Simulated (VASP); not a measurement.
Ge:

```
Ge
1.0
     4.05816    0.00000    0.00000
    -2.02908    3.51447    0.00000
     0.00000    0.00000    6.69253
Ge
4
Direct
  0.66667 0.33333 0.06279
  0.33333 0.66667 0.56279
  0.66667 0.33333 0.43721
  0.33333 0.66667 0.93721
```

This isn't the form of Ge at room conditions, which is diamond.

| Quantity | Value |
| --- | --- |
| Program | VASP 6.6.1 |
| Task | relaxation of cell and atoms |
| Functional | PBEsol |
| Potentials or basis | VASP PAW PBE potentials, release 64 (Ge_d) |
| Cutoff | 600 eV |
| k mesh | 12 × 12 × 6 |
| Occupations | gaussian, width 0.1 eV |
| Spin | no spin polarisation |

At the start: pressure -2.8 GPa; volume 23.86 Å³/atom.

Problem. Where does the relaxation end?

Solution. Over 9 steps the energy falls by 9.7 meV/atom and the volume is 22.80 Å³/atom (-4.5 %); space group P6_3/mmc (No. 194, to 0.1 Å) before and after.

Step by step:
```tsv
step	energy change (eV)	largest force (eV/Å)	pressure (GPa)	volume (Å³)
1	0.0000	0.0096	-2.81	95.45
2	-0.0341	0.0202	1.10	89.79
3	-0.0386	0.0120	0.10	91.19
4	-0.0386	0.0119	-0.21	91.33
5	-0.0386	0.0009	0.06	91.30
6	-0.0386	0.0020	-0.07	91.30
7	-0.0386	0.0000	-0.13	91.30
8	-0.0386	0.0028	-0.08	91.26
9	-0.0386	0.0045	0.01	91.20
```

Final structure:
```
Ge
1.0
     3.99700    0.00000    0.00000
    -1.99850    3.46151    0.00000
     0.00000    0.00000    6.59175
Ge
4
Direct
  0.66667 0.33333 0.06281
  0.33333 0.66667 0.56281
  0.66667 0.33333 0.43719
  0.33333 0.66667 0.93719
```

Caveat: the PAW data sets were made with another functional, which shifts forces and pressure a little.

Time and hardware: the PBEsol cell relaxation behind this (4 atoms in its input) took 15 min of wall time on one MPI rank of Intel Xeon Platinum 8488C (Sapphire Rapids). Command: `mpirun -np 1 vasp_std > vasp.out`. The host was shared, so the time is rough.
